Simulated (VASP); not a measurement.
# BiTe (I4/mmm) in VASP: notebook

The runs below take BiTe through single point, with PBE.

Program: VASP 6.6.1. These are calculated values, not measurements. Logs are shortened: lines on timing, memory, paths and dates and some standing lists are left out, and cuts for length are marked.

### 1 The cell of the first run

It takes space group I4/mmm (No. 139, tetragonal). Conventional cell: a = 4.704 Å, b = 4.704 Å, c = 6.120 Å, α = 90.00°, β = 90.00°, γ = 90.00°. Bi (site symmetry 4/mmm) has 6 Te at 3.06 to 3.33 Å within 4.0 Å. Te (site symmetry 4/mmm) has 6 Bi at 3.06 to 3.33 Å within 4.0 Å.

### 2 Single point, PBE

Contents of INCAR:

```
SYSTEM = BiTe
ALGO     = Normal         ! electronic algorithm
EDIFF    = 1E-6           ! SCF threshold, eV
ENCUT    = 520            ! plane-wave cutoff, eV
GGA      = PE             ! functional
ISIF     = 2              ! what is computed and relaxed
ISMEAR   = 0              ! smearing method
LASPH    = .TRUE.         ! aspherical terms in the spheres
LCHARG   = .TRUE.         ! write CHGCAR
LELF     = .TRUE.         ! ELF
LREAL    = .FALSE.        ! projectors in reciprocal space
LVHAR    = .TRUE.       
LWAVE    = .FALSE.        ! write WAVECAR
NBANDS   = 18             ! bands
NELM     = 80             ! most SCF steps
PREC     = Accurate       ! precision mode
SIGMA    = 0.15           ! smearing width, eV
```

Contents of KPOINTS:

```
k-points
0
G
  14 14 14
  0 0 0
```

Contents of POSCAR:

```
BiTe
1.0
    0.0000000000      3.3261743429      3.0600803955
    3.3261743429      0.0000000000      3.0600803955
    3.3261743429      3.3261743429      0.0000000000
Bi Te
1 1
Direct
    0.0000000000      0.0000000000      0.0000000000
    0.5000000000      0.5000000000      0.5000000000
```

Potentials or basis: VASP PAW PBE potentials, release 64 (Bi_d, Te).

Launch:

```bash
$ cat potpaw_PBE.64/Bi_d/POTCAR potpaw_PBE.64/Te/POTCAR > POTCAR
$ mpirun -np 1 vasp_std > vasp.out
```

OUTCAR:

```text
SYSTEM = BiTe
   EDIFF = 1E-6
   ENCUT = 520
   GGA = PE
   ISIF = 2
   ISMEAR = 0
   LASPH = .TRUE.
   LREAL = .FALSE.
   NELM = 80
   PREC = Accurate

 ion  position               nearest neighbor table
   1  0.000  0.000  0.000-   2 3.06   2 3.06   2 3.33   2 3.33   2 3.33   2 3.33
   2  0.500  0.500  0.500-   1 3.06   1 3.06   1 3.33   1 3.33   1 3.33   1 3.33

  LATTYP: Found a body centered tetragonal cell.
 ALAT       =     4.7039208665
 C/A-ratio  =     1.3010764774

  Lattice vectors:

 A1 = (   0.0000000000,  -3.3261743429,  -3.0600803955)
 A2 = (   0.0000000000,   3.3261743429,  -3.0600803955)
 A3 = (   3.3261743429,   0.0000000000,   3.0600803955)

Analysis of symmetry for initial positions (statically):
=====================================================================
 Subroutine PRICEL returns:
 Original cell was already a primitive cell.

 Routine SETGRP: Setting up the symmetry group for a
 body centered tetragonal supercell.

 Subroutine GETGRP returns: Found 16 space group operations
 (whereof 16 operations were pure point group operations)
 out of a pool of 16 trial point group operations.

The static configuration has the point symmetry D_4h.

Analysis of symmetry for dynamics (positions and initial velocities):
=====================================================================
 Subroutine PRICEL returns:
 Original cell was already a primitive cell.

 Routine SETGRP: Setting up the symmetry group for a
 body centered tetragonal supercell.

 Subroutine GETGRP returns: Found 16 space group operations
 (whereof 16 operations were pure point group operations)
 out of a pool of 16 trial point group operations.

The dynamic configuration has the point symmetry D_4h.

 Subroutine INISYM returns: Found 16 space group operations
 (whereof 16 operations are pure point group operations),
 and found     1 'primitive' translations

----------------------------------------------------------------------------------------

                                     Primitive cell

  volume of cell :      67.7100

  direct lattice vectors                    reciprocal lattice vectors
     0.000000000  3.326174343  3.060080395    -0.150322848  0.150322848  0.163394400
     3.326174343  0.000000000  3.060080395     0.150322848 -0.150322848  0.163394400
     3.326174343  3.326174343  0.000000000     0.150322848  0.150322848 -0.163394400

  length of vectors
     4.519682266  4.519682266  4.703920867     0.268126178  0.268126178  0.268126178

  position of ions in fractional coordinates (direct lattice)
     0.000000000  0.000000000  0.000000000
     0.500000000  0.500000000  0.500000000

  ion indices of the primitive-cell ions
   primitive index   ion index
                 1           1
                 2           2

----------------------------------------------------------------------------------------

 KPOINTS: k-points

Automatic generation of k-mesh.
 Grid dimensions read from file:
 generate k-points for:   14   14   14

 Generating k-lattice:

  Cartesian coordinates                     Fractional coordinates (reciprocal lattice)
    -0.010737346  0.010737346  0.011671029     0.071428571 -0.000000000  0.000000000
     0.010737346 -0.010737346  0.011671029    -0.000000000  0.071428571  0.000000000
     0.010737346  0.010737346 -0.011671029     0.000000000  0.000000000  0.071428571

  Length of vectors
     0.019151870  0.019151870  0.019151870

  Shift w.r.t. Gamma in fractional coordinates (k-lattice)
     0.000000000  0.000000000  0.000000000

 Subroutine IBZKPT returns following result:
 ===========================================

 Found    244 irreducible k-points:

 Following reciprocal coordinates:
            Coordinates               Weight
  0.000000  0.000000  0.000000      1.000000
  0.071429  0.000000  0.000000      8.000000
  0.142857  0.000000  0.000000      8.000000
  0.214286  0.000000  0.000000      8.000000
  0.285714  0.000000  0.000000      8.000000
  0.357143  0.000000  0.000000      8.000000
[... 16 lines left out ...]
  0.214286  0.142857  0.000000      8.000000
  0.285714  0.142857  0.000000      8.000000
 [... further k-points ...]
   k-points           NKPTS =    244   k-points in BZ     NKDIM =    244   number of bands    NBANDS=     18
   number of dos      NEDOS =    301   number of ions     NIONS =      2
   total plane-waves  NPLWV =  46656
   dimension x,y,z NGX =    36 NGY =   36 NGZ =   36
   dimension x,y,z NGXF=    72 NGYF=   72 NGZF=   72
   ions per type =               1   1
   NGX,Y,Z   is equivalent  to a cutoff of  13.24, 13.24, 12.72 a.u.
   NGXF,Y,Z  is equivalent  to a cutoff of  26.48, 26.48, 25.45 a.u.
 SYSTEM =  BiTe
   PREC   = accura    normal or accurate (medium, high low for compatibility)
   ISTART =      0    job   : 0-new  1-cont  2-samecut
   ICHARG =      2    charge: 1-file 2-atom 10-const
   ISPIN  =      1    spin polarized calculation?
   LNONCOLLINEAR =      F non collinear calculations
   LSORBIT =      F    spin-orbit coupling
   LASPH  =      T    aspherical Exc in radial PAW
   ENCUT  =  520.0 eV  38.22 Ry    6.18 a.u.   8.40  8.40  8.75*2*pi/ulx,y,z
   NELM   =     80;   NELMIN=  2; NELMDL= -5     # of ELM steps
   EDIFF  = 0.1E-05   stopping-criterion for ELM
   LREAL  =      F    real-space projection
   EDIFFG = 0.1E-04   stopping-criterion for IOM
   NSW    =      0    number of steps for IOM
   IBRION =     -1    ionic relax: 0-MD 1-quasi-New 2-CG
   NFREE  =      0    steps in history (QN), initial steepest desc. (CG)
   ISIF   =      2    stress and relaxation
   ISYM   =      2    0-nonsym 1-usesym 2-fastsym
   POTIM  = 0.5000    time-step for ionic-motion
   TEBEG  =    0.0;   TEEND  =   0.0 temperature during run
   PSTRESS=    0.0 pullay stress
   NELECT =      21.0000    total number of electrons
   NUPDOWN=      -1.0000    fix difference up-down
   EMIN   =  10.00;   EMAX   =-10.00  energy-range for DOS
   EFERMI =   0.00;   METHOD = LEGACY
   ISMEAR =     0;   SIGMA  =   0.15  broadening in eV -4-tet -1-fermi 0-gaus
   EFERMI_NEDOS =   21; number of points for ismear=-14 and -15
   IALGO  =     38    algorithm
   IMIX   =      4    mixing-type and parameters
     AMIX     =   0.40;   BMIX     =  1.00
     AMIX_MAG =   1.60;   BMIX_MAG =  1.00
  volume/ion in A,a.u.               =      33.86       228.46
  Fermi-wavevector in a.u.,A,eV,Ry     =   1.108146  2.094092 16.707785  1.227988
  Thomas-Fermi vector in A             =   2.244669
   LORBIT       =      0    0 simple, 1 ext, 2 COOP (PROOUT), +10 PAW based schemes
   GGA     = PE    functional components
   LHFCALC =     F    Hartree Fock is set to
   AEXX    =    0.0000 exact exchange contribution
   IVDW    =     0    specifies the selected vdW correction
   LEPSILON=     F    determine dielectric tensor
   LRPA    =     F    only Hartree local field effects (RPA)
 non-spin polarized calculation
 Gauss-broadening in eV      SIGMA  =   0.15
  energy-cutoff  :      520.00
  volume of cell :       67.71
 maximum number of plane-waves:      1844
 NGX is ok and might be reduce to    36

 number of electron      20.9999999 magnetization

 Free energy of the ion-electron system (eV)
  ---------------------------------------------------
  ext. energy  EPLUGINS =         0.00000000
  ---------------------------------------------------
  free energy    TOTEN  =        -7.08854758 eV

  energy without entropy =       -7.07186015  energy(sigma->0) =       -7.08020387

 E-fermi :   6.6615     XC(G=0):  -9.4262

 val. band max:        6.6600441641   @ k =  -0.2143   0.3571   0.2143
 cond. band min:       6.6647198772   @ k =   0.4286   0.0714   0.0000
 fundamental gap:      0.0046757131
 Fermi energy:         6.6615177358

 k-point     1 :       0.0000    0.0000    0.0000
  band No.  band energies     occupation
      1     -16.5609      2.00000
      2     -16.5355      2.00000
      3     -16.5355      2.00000
      4     -16.4931      2.00000
      5     -16.4905      2.00000
      6      -6.9347      2.00000
[... 10 lines left out ...]
     17      12.1290      0.00000
     18      12.7801      0.00000

 k-point     2 :       0.0714    0.0000    0.0000
  band No.  band energies     occupation
      1     -16.5611      2.00000
      2     -16.5353      2.00000
      3     -16.5352      2.00000
      4     -16.4931      2.00000
      5     -16.4904      2.00000
      6      -6.8890      2.00000
[... 10 lines left out ...]
     17      12.4186      0.00000
     18      13.0239      0.00000

 k-point     3 :       0.1429    0.0000    0.0000
  band No.  band energies     occupation
      1     -16.5619      2.00000
      2     -16.5347      2.00000
      3     -16.5344      2.00000
      4     -16.4930      2.00000
      5     -16.4902      2.00000
      6      -6.7525      2.00000
[... 10 lines left out ...]
     17      13.1562      0.00000
     18      13.6761      0.00000

 k-point     4 :       0.2143    0.0000    0.0000
  band No.  band energies     occupation
      1     -16.5630      2.00000
      2     -16.5338      2.00000
      3     -16.5334      2.00000
      4     -16.4929      2.00000
      5     -16.4898      2.00000
      6      -6.5270      2.00000
[... 375 lines left out ...]
      4     -16.4918      2.00000
      5     -16.4914      2.00000
      6      -6.6363      2.00000
[... 10 lines left out ...]
     17      12.4037      0.00000
     18      13.0328      0.00000

 k-point    23 :       0.2143    0.1429    0.0000
  band No.  band energies     occupation
      1     -16.5650      2.00000
      2     -16.5323      2.00000
      3     -16.5323      2.00000
      4     -16.4916      2.00000
      5     -16.4913      2.00000
      6      -6.4443      2.00000
[... 10 lines left out ...]
     17      12.9355      0.00000
     18      13.4162      0.00000

 k-point    24 :       0.2857    0.1429    0.0000
  band No.  band energies     occupation
      1     -16.5665      2.00000
      2     -16.5312      2.00000
      3     -16.5311      2.00000
      4     -16.4915      2.00000
      5     -16.4909      2.00000
      6      -6.1659      2.00000
[... 10 lines left out ...]
     17      13.7531      0.00000
     18      14.2100      0.00000

 [... further k-points ...]

------------------------ aborting loop because EDIFF is reached ----------------------------------------

  FORCE on cell =-STRESS in cart. coord.  units (eV):
  Direction    XX          YY          ZZ          XY          YZ          ZX
  --------------------------------------------------------------------------------------
  -------------------------------------------------------------------------------------
  Total       -0.5539179     -0.5539179      2.8458691      0.0000000      0.0000000     -0.0000000
  in kB      -13.1069956    -13.1069956     67.3399278      0.0000000      0.0000000     -0.0000000
  external PRESSURE =      13.7086455 kB  Pullay stress =       0.0000000 kB

 VOLUME and BASIS-vectors are now :
 -----------------------------------------------------------------------------
  energy-cutoff  :      520.00
  volume of cell :       67.71
      direct lattice vectors                 reciprocal lattice vectors
     0.000000000  3.326174343  3.060080395    -0.150322848  0.150322848  0.163394400
     3.326174343  0.000000000  3.060080395     0.150322848 -0.150322848  0.163394400
     3.326174343  3.326174343  0.000000000     0.150322848  0.150322848 -0.163394400

 POSITION                                       TOTAL-FORCE (eV/Angst)
 -----------------------------------------------------------------------------------
      0.00000      0.00000      0.00000         0.000000     -0.000000     -0.000000
      3.32617      3.32617      3.06008        -0.000000      0.000000      0.000000
 -----------------------------------------------------------------------------------
    total drift:                               -0.000000      0.000000      0.000000

  FREE ENERGIE OF THE ION-ELECTRON SYSTEM (eV)
  ---------------------------------------------------
  free  energy   TOTEN  =        -7.0885475821 eV

  energy  without entropy=       -7.0718601516  energy(sigma->0) =       -7.08020387
```

Run time: 2.4 min. Hardware: 1 thread of AMD EPYC 9R45 (Zen 5), shared host; peak memory 0.4 GiB.

What came out:

- Free energy: -7.0885 eV
- Pressure: 1.4 GPa
- Band gap on the k mesh: zero (an odd number of electrons rules out a gap without spin polarisation)

Caveat: the stress differs along the axes, from -1 to 7 GPa; spin-orbit coupling is left out, which moves the levels of the heavy elements; an odd number of electrons without spin polarisation forces a metal; a magnetic or distorted state may lie lower.

(Part 1 of 3 ends here.)
